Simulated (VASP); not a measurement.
# Ca (P6_3/mmc) in VASP: notebook

Runs on Ca. Level: PBE. Tasks: relaxation of cell and atoms.

Everything below comes from runs of VASP 6.6.1. Logs are shortened: lines on timing, memory, paths and dates and some standing lists are left out, and cuts for length are marked.

## 1. The cell of the first run

It takes space group P6_3/mmc (No. 194, hexagonal). The conventional cell has a = 3.782 Å, b = 3.782 Å, c = 6.127 Å, α = 90.00°, β = 90.00°, γ = 120.00°. Within 4.9 Å of Ca (site symmetry -6m2) lie 12 Ca at 3.76 to 3.78 Å.

This isn't the form of Ca at room conditions, which is fcc.

## 2. Relaxation of cell and atoms, PBE, target pressure 2.2 GPa, at which the enthalpy is minimised

Contents of INCAR:

```
PREC = Accurate
ENCUT = 600
EDIFF = 1E-6
ISMEAR = -1
SIGMA = 0.08
LREAL = False
LASPH = True
NELM = 100
ALGO = Normal
ISIF = 3
LWAVE = False
LCHARG = False
GGA = PE
IBRION = 2
NSW = 60
EDIFFG = -0.005
PSTRESS = 22.0
```

Contents of KPOINTS:

```
Automatic mesh
0
Gamma
  12 12 7
```

Contents of POSCAR:

```
Ca
1.0
    3.7822809463      0.0000000000      0.0000000000
   -1.8911404731      3.2755513837      0.0000000000
    0.0000000000      0.0000000000      6.1272951329
Ca
2
Direct
    0.3333333333      0.6666666667      0.2500000000
    0.6666666667      0.3333333333      0.7500000000
```

Potentials or basis: VASP PAW PBE potentials, release 64 (Ca_sv).

The run is started by

```sh
$ cat potpaw_PBE.64/Ca_sv/POTCAR > POTCAR
$ mpirun -np 1 vasp_std > vasp.out
```

OUTCAR:

```text
PREC = Accurate
   ENCUT = 600
   EDIFF = 1E-6
   ISMEAR = -1
   LREAL = False
   LASPH = True
   NELM = 100
   ISIF = 3
   GGA = PE
   IBRION = 2
   NSW = 60
   EDIFFG = -0.005
   PSTRESS = 22.0

 ion  position               nearest neighbor table
   1  0.333  0.667  0.250-
   2  0.667  0.333  0.750-

  LATTYP: Found a hexagonal cell.
 ALAT       =     3.7822809463
 C/A-ratio  =     1.6200000000

  Lattice vectors:

 A1 = (   3.7822809463,   0.0000000000,   0.0000000000)
 A2 = (  -1.8911404731,   3.2755513837,   0.0000000000)
 A3 = (   0.0000000000,   0.0000000000,   6.1272951329)

Analysis of symmetry for initial positions (statically):
=====================================================================
 Subroutine PRICEL returns:
 Original cell was already a primitive cell.

 Routine SETGRP: Setting up the symmetry group for a
 hexagonal supercell.

 Subroutine GETGRP returns: Found 24 space group operations
 (whereof 12 operations were pure point group operations)
 out of a pool of 24 trial point group operations.

The static configuration has the point symmetry D_3d.
 The point group associated with its full space group is D_6h.

Analysis of symmetry for dynamics (positions and initial velocities):
=====================================================================
 Subroutine PRICEL returns:
 Original cell was already a primitive cell.

 Routine SETGRP: Setting up the symmetry group for a
 hexagonal supercell.

 Subroutine GETGRP returns: Found 24 space group operations
 (whereof 12 operations were pure point group operations)
 out of a pool of 24 trial point group operations.

The dynamic configuration has the point symmetry D_3d.
 The point group associated with its full space group is D_6h.

 Subroutine INISYM returns: Found 24 space group operations
 (whereof 12 operations are pure point group operations),
 and found     1 'primitive' translations

----------------------------------------------------------------------------------------

                                     Primitive cell

  volume of cell :      75.9114

  direct lattice vectors                    reciprocal lattice vectors
     3.782280946  0.000000000  0.000000000     0.264390725  0.152646056  0.000000000
    -1.891140473  3.275551384  0.000000000     0.000000000  0.305292112  0.000000000
     0.000000000  0.000000000  6.127295133     0.000000000  0.000000000  0.163204151

  length of vectors
     3.782280946  3.782280946  6.127295133     0.305292112  0.305292112  0.163204151

  position of ions in fractional coordinates (direct lattice)
     0.333333333  0.666666667  0.250000000
     0.666666667  0.333333333  0.750000000

  ion indices of the primitive-cell ions
   primitive index   ion index
                 1           1
                 2           2

----------------------------------------------------------------------------------------

 KPOINTS: Automatic mesh

Automatic generation of k-mesh.
 Grid dimensions read from file:
 generate k-points for:   12   12    7

 Generating k-lattice:

  Cartesian coordinates                     Fractional coordinates (reciprocal lattice)
     0.022032560  0.012720505  0.000000000     0.083333333  0.000000000  0.000000000
     0.000000000  0.025441009  0.000000000     0.000000000  0.083333333  0.000000000
     0.000000000  0.000000000  0.023314879     0.000000000  0.000000000  0.142857143

  Length of vectors
     0.025441009  0.025441009  0.023314879

  Shift w.r.t. Gamma in fractional coordinates (k-lattice)
     0.000000000  0.000000000  0.000000000

 Subroutine IBZKPT returns following result:
 ===========================================

 Found     76 irreducible k-points:

 Following reciprocal coordinates:
            Coordinates               Weight
  0.000000  0.000000  0.000000      1.000000
  0.083333  0.000000  0.000000      6.000000
  0.166667 -0.000000  0.000000      6.000000
  0.250000  0.000000  0.000000      6.000000
  0.333333  0.000000  0.000000      6.000000
  0.416667  0.000000  0.000000      6.000000
[... 16 lines left out ...]
  0.250000  0.000000  0.142857     12.000000
  0.333333  0.000000  0.142857     12.000000
 [... further k-points ...]
   k-points           NKPTS =     76   k-points in BZ     NKDIM =     76   number of bands    NBANDS=     14
   number of dos      NEDOS =    301   number of ions     NIONS =      2
   total plane-waves  NPLWV =  45000
   dimension x,y,z NGX =    30 NGY =   30 NGZ =   50
   dimension x,y,z NGXF=    60 NGYF=   60 NGZF=  100
   ions per type =               2
   NGX,Y,Z   is equivalent  to a cutoff of  13.19, 13.19, 13.57 a.u.
   NGXF,Y,Z  is equivalent  to a cutoff of  26.37, 26.37, 27.13 a.u.
 SYSTEM =  unknown system
   PREC   = accura    normal or accurate (medium, high low for compatibility)
   ISTART =      0    job   : 0-new  1-cont  2-samecut
   ICHARG =      2    charge: 1-file 2-atom 10-const
   ISPIN  =      1    spin polarized calculation?
   LNONCOLLINEAR =      F non collinear calculations
   LSORBIT =      F    spin-orbit coupling
   LASPH  =      T    aspherical Exc in radial PAW
   ENCUT  =  600.0 eV  44.10 Ry    6.64 a.u.   7.55  7.55 12.24*2*pi/ulx,y,z
   NELM   =    100;   NELMIN=  2; NELMDL= -5     # of ELM steps
   EDIFF  = 0.1E-05   stopping-criterion for ELM
   LREAL  =      F    real-space projection
   EDIFFG = -.5E-02   stopping-criterion for IOM
   NSW    =     60    number of steps for IOM
   IBRION =      2    ionic relax: 0-MD 1-quasi-New 2-CG
   NFREE  =      1    steps in history (QN), initial steepest desc. (CG)
   ISIF   =      3    stress and relaxation
   ISYM   =      2    0-nonsym 1-usesym 2-fastsym
   POTIM  = 0.5000    time-step for ionic-motion
   TEBEG  =    0.0;   TEEND  =   0.0 temperature during run
   PSTRESS=   22.0 pullay stress
   NELECT =      20.0000    total number of electrons
   NUPDOWN=      -1.0000    fix difference up-down
   EMIN   =  10.00;   EMAX   =-10.00  energy-range for DOS
   EFERMI =   0.00;   METHOD = LEGACY
   ISMEAR =    -1;   SIGMA  =   0.08  broadening in eV -4-tet -1-fermi 0-gaus
   EFERMI_NEDOS =   21; number of points for ismear=-14 and -15
   IALGO  =     38    algorithm
   IMIX   =      4    mixing-type and parameters
     AMIX     =   0.40;   BMIX     =  1.00
     AMIX_MAG =   1.60;   BMIX_MAG =  1.00
  volume/ion in A,a.u.               =      37.96       256.14
  Fermi-wavevector in a.u.,A,eV,Ry     =   1.049500  1.983268 14.986144  1.101451
  Thomas-Fermi vector in A             =   2.184465
   LORBIT       =      0    0 simple, 1 ext, 2 COOP (PROOUT), +10 PAW based schemes
   GGA     = PE    functional components
   LHFCALC =     F    Hartree Fock is set to
   AEXX    =    0.0000 exact exchange contribution
   IVDW    =     0    specifies the selected vdW correction
   LEPSILON=     F    determine dielectric tensor
   LRPA    =     F    only Hartree local field effects (RPA)
 conjugate gradient relaxation of ions
 non-spin polarized calculation
  energy-cutoff  :      600.00
  volume of cell :       75.91
 maximum number of plane-waves:      2559
   NGX = 15   NGY = 15   NGZ = 25

--------------------------------------- Ionic step        1  -------------------------------------------

 number of electron      20.0000005 magnetization

 Free energy of the ion-electron system (eV)
  ---------------------------------------------------
  ext. energy  EPLUGINS =         0.00000000
  ---------------------------------------------------
  free energy    TOTEN  =        -3.81386207 eV

  energy without entropy =       -3.76066727  energy(sigma->0) =       -3.78726467

------------------------ aborting loop because EDIFF is reached ----------------------------------------

  FORCE on cell =-STRESS in cart. coord.  units (eV):
  Direction    XX          YY          ZZ          XY          YZ          ZX
  --------------------------------------------------------------------------------------
  -------------------------------------------------------------------------------------
  Total        1.0081409      1.0081409      1.3516987      0.0000000     -0.0000000      0.0000000
  in kB       21.2777066     21.2777066     28.5287976      0.0000000     -0.0000000      0.0000000
  external PRESSURE =       1.6947369 kB  Pullay stress =      22.0000000 kB
[... 175 lines left out ...]
  enthalpy is  TOTEN    =        -2.7739421788 eV   P V=        1.0496454162

--------------------------------------- Ionic step        6  -------------------------------------------

 number of electron      20.0000001 magnetization

 Free energy of the ion-electron system (eV)
  ---------------------------------------------------
  ext. energy  EPLUGINS =         0.00000000
  ---------------------------------------------------
  free energy    TOTEN  =        -3.82259714 eV

  energy without entropy =       -3.77101042  energy(sigma->0) =       -3.79680378

 E-fermi :   2.4204     XC(G=0):  -8.0503

 val. band max:        2.4113710587   @ k =   0.1667   0.1667   0.0000
 cond. band min:       2.4405282670   @ k =   0.3333   0.1667   0.0000
 fundamental gap:      0.0291572083
 Fermi energy:         2.4203740947

 k-point     1 :       0.0000    0.0000    0.0000
  band No.  band energies     occupation
      1     -39.3979      2.00000
      2     -39.3772      2.00000
      3     -20.4865      2.00000
      4     -20.3279      2.00000
      5     -20.3279      2.00000
      6     -20.3027      2.00000
      7     -20.3027      2.00000
      8     -20.2926      2.00000
      9      -1.8305      2.00000
     10       1.3008      2.00000
     11       2.2502      1.78702
     12       4.7800      0.00000
     13       4.8367      0.00000
     14       4.8367      0.00000
[... 375 lines left out ...]
 k-point    24 :       0.3333    0.0000    0.1429
  band No.  band energies     occupation
      1     -39.3815      2.00000
      2     -39.3708      2.00000
      3     -20.4565      2.00000
      4     -20.4275      2.00000
      5     -20.4099      2.00000
      6     -20.3609      2.00000
      7     -20.3258      2.00000
      8     -20.3194      2.00000
      9      -0.0601      2.00000
     10       2.0206      1.98657
     11       2.7970      0.01789
     12       3.0685      0.00061
     13       4.2481      0.00000
     14       4.2918      0.00000

 [... further k-points ...]

------------------------ aborting loop because EDIFF is reached ----------------------------------------

  FORCE on cell =-STRESS in cart. coord.  units (eV):
  Direction    XX          YY          ZZ          XY          YZ          ZX
  --------------------------------------------------------------------------------------
  -------------------------------------------------------------------------------------
  Total        1.0497434      1.0497434      1.0425564      0.0000000     -0.0000000      0.0000000
  in kB       22.0232659     22.0232659     21.8724858      0.0000000     -0.0000000      0.0000000
  external PRESSURE =      -0.0269941 kB  Pullay stress =      22.0000000 kB
[... 17 lines left out ...]
  FREE ENERGIE OF THE ION-ELECTRON SYSTEM (eV)
  ---------------------------------------------------
  free  energy   TOTEN  =        -3.8225971355 eV

  energy  without entropy=       -3.7710104169  energy(sigma->0) =       -3.79680378

  enthalpy is  TOTEN    =        -2.7739627103 eV   P V=        1.0486344252

 reached required accuracy - stopping structural energy minimisation
```

Wall time 2.6 min (1 thread of Intel Xeon 6975P-C (Granite Rapids), shared host); peak memory 0.26 GiB.

Results:

```
Free energy                                                : -3.8226 eV
Relaxed volume                                             : 38.18 Å³/atom
Relaxed cell                                               : a = 3.766 Å, b = 3.766 Å, c = 6.219 Å, α = 90.00°, β = 90.00°, γ = 120.00°
Space group after relaxing (to 0.1 Å)                      : P6_3/mmc (No. 194)
Energy change on relaxing (the run minimises the enthalpy) : -4.4 meV/atom
Ionic steps                                                : 6
Pressure after relaxing                                    : 2.2 GPa
Band gap on the k mesh                                     : zero (bands 10 and 11 overlap by 0.42 eV)
```

The path:
```csv
step,energy change (eV),largest force (eV/Å),pressure (GPa),volume (Å³)
1,0.0000,0.0000,2.37,75.91
2,-0.0078,0.0000,2.22,76.35
3,-0.0147,0.0000,2.07,76.82
4,-0.0137,0.0000,2.08,76.75
5,-0.0097,0.0000,2.17,76.44
6,-0.0087,0.0000,2.20,76.37
```

Final structure:
```
Ca
1.0
     3.76566    0.00000    0.00000
    -1.88283    3.26116    0.00000
     0.00000    0.00000    6.21869
Ca
2
Direct
  0.33333 0.66667 0.25000
  0.66667 0.33333 0.75000
```

Caveat: the cell is relaxed towards a set pressure, so the run minimises the enthalpy, not the energy.

## 3. Relaxation of cell and atoms, PBE, target pressure 2.2 GPa, at which the enthalpy is minimised

This run uses another cell than the first one, of 38.12 Å³/atom.

Contents of INCAR:

```
SYSTEM = Ca
PREC = Accurate
ENCUT = 600
EDIFF = 1E-6
ISMEAR = -1
SIGMA = 0.08
LREAL = .False.
LASPH = .True.
NELM = 80
ALGO = Normal
ISIF = 3
LWAVE = .False.
LCHARG = .False.
GGA = PE
IBRION = 2
NSW = 32
EDIFFG = -0.005
PSTRESS = 22.0
```

Contents of KPOINTS:

```
regular mesh
0
Gamma
  12 12 7
  0 0 0
```

Contents of POSCAR:

```
Ca
1.0
    3.7636404834      0.0000000000      0.0000000000
   -1.8818202417      3.2594082694      0.0000000000
    0.0000000000      0.0000000000      6.2142750056
Ca
2
Direct
    0.3333333333      0.6666666667      0.2500000000
    0.6666666667      0.3333333333      0.7500000000
```

Potentials or basis: VASP PAW PBE potentials, release 64 (Ca_sv).

The run is started by

```sh
$ cat potpaw_PBE.64/Ca_sv/POTCAR > POTCAR
$ mpirun -np 1 vasp_std > vasp.out
```

It took 59 s on 1 thread of Intel Xeon 6975P-C (Granite Rapids), shared host; peak memory 0.26 GiB.

It converged, with:

```yaml
Free_energy: -3.8222 eV
Relaxed_volume: 38.17 Å³/atom
Relaxed_cell: a = 3.765 Å, b = 3.765 Å, c = 6.217 Å, α = 90.00°, β = 90.00°, γ = 120.00°
Space_group_after_relaxing_to_0.1_Å: P6_3/mmc (No. 194)
Energy_change_on_relaxing_the_run_minimises_the_enthalpy: -0.7 meV/atom
Ionic_steps: 2
Pressure_after_relaxing: 2.2 GPa
Band_gap_on_the_k_mesh: zero (bands 10 and 11 overlap by 0.42 eV)
```

The path:
```csv
step,energy change (eV),largest force (eV/Å),pressure (GPa),volume (Å³)
1,0.0000,0.0000,2.24,76.23
2,-0.0014,0.0000,2.20,76.34
```

Final structure:
```
CELL_PARAMETERS angstrom
3.76538 0.00000 0.00000
-1.88269 3.26091 0.00000
0.00000 0.00000 6.21700
ATOMIC_POSITIONS crystal
Ca 0.33333 0.66667 0.25000
Ca 0.66667 0.33333 0.75000
```

Levels at points of the mesh, in eV from the Fermi level:
| k point | band 6 | band 7 | band 8 | band 9 | band 10 | band 11 | band 12 | band 13 | band 14 |
| --- | --- | --- | --- | --- | --- | --- | --- | --- | --- |
| (0.00, 0.00, 0.00) | -22.72 | -22.72 | -22.71 | -4.25 | -1.12 | -0.17 | 2.36 | 2.42 | 2.42 |
| (0.50, 0.00, 0.00) | -22.79 | -22.76 | -22.75 | -1.13 | -0.67 | 0.12 | 0.33 | 1.45 | 2.04 |

Caveat: the cell is relaxed towards a set pressure, so the run minimises the enthalpy, not the energy.

The gap in the log of VASP goes by the Fermi energy; the results here count the filled bands.